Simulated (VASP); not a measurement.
Write the native input for VASP 6.6.1 that does the following.

```yaml
Task: single point
Functional: PBE
Potentials_or_basis: VASP PAW PBE potentials, release 64 (La, Hf_pv, O)
Cutoff: 600 eV
k_mesh: 5 × 5 × 2
Occupations: gaussian, width 0.2 eV
Spin: no spin polarisation
Dipole_correction: no
Further_INCAR_settings: ALGO = Normal; EDIFF = 1e-06; NBANDS = 36
```

The structure of LaHfO lies in POSCAR:

```
LaHfO
1.0
    3.4010246838      0.0000000000      0.0000000000
   -1.7005123419      2.9453737751      0.0000000000
    0.0000000000      0.0000000000     11.9528078736
La Hf O
2 2 2
Direct
    0.6666666667      0.3333333333      0.8410244811
    0.3333333333      0.6666666667      0.1589755189
    0.3333333333      0.6666666667      0.6029537721
    0.6666666667      0.3333333333      0.3970462279
    0.0000000000      0.0000000000      0.6977508745
    0.0000000000      0.0000000000      0.3022491255
```

One way to write it, as run:

INCAR

```
PREC = Accurate
ENCUT = 600
EDIFF = 1E-6
ISMEAR = 0
SIGMA = 0.2
LREAL = False
LASPH = True
NELM = 200
ALGO = Normal
ISIF = 2
LWAVE = False
LCHARG = True
GGA = PE
LELF = True
LVHAR = True
NBANDS = 36
GGA_COMPAT = False
LMAXMIX = 6
```

KPOINTS

```
regular mesh
0
Gamma
  5 5 2
```

Potentials or basis: VASP PAW PBE potentials, release 64 (La, Hf_pv, O).

Launch:

```sh
$ cat potpaw_PBE.64/La/POTCAR potpaw_PBE.64/Hf_pv/POTCAR potpaw_PBE.64/O/POTCAR > POTCAR
$ mpirun -np 1 vasp_std > vasp.out
```

It gave:

| Quantity | Value |
| --- | --- |
| Pressure | -0.9 GPa |
| Largest force | 0.132 eV/Å |
| Band gap on the k mesh | zero (bands 27 and 28 overlap by 0.24 eV) |

Caveat: the k points lie up to 0.43 Å⁻¹ apart; spin-orbit coupling is left out, which moves the levels of the heavy elements.

Run time: 120 s on 1 thread of Intel Xeon 8481C, with other jobs on the host, peak memory 0.29 GiB.
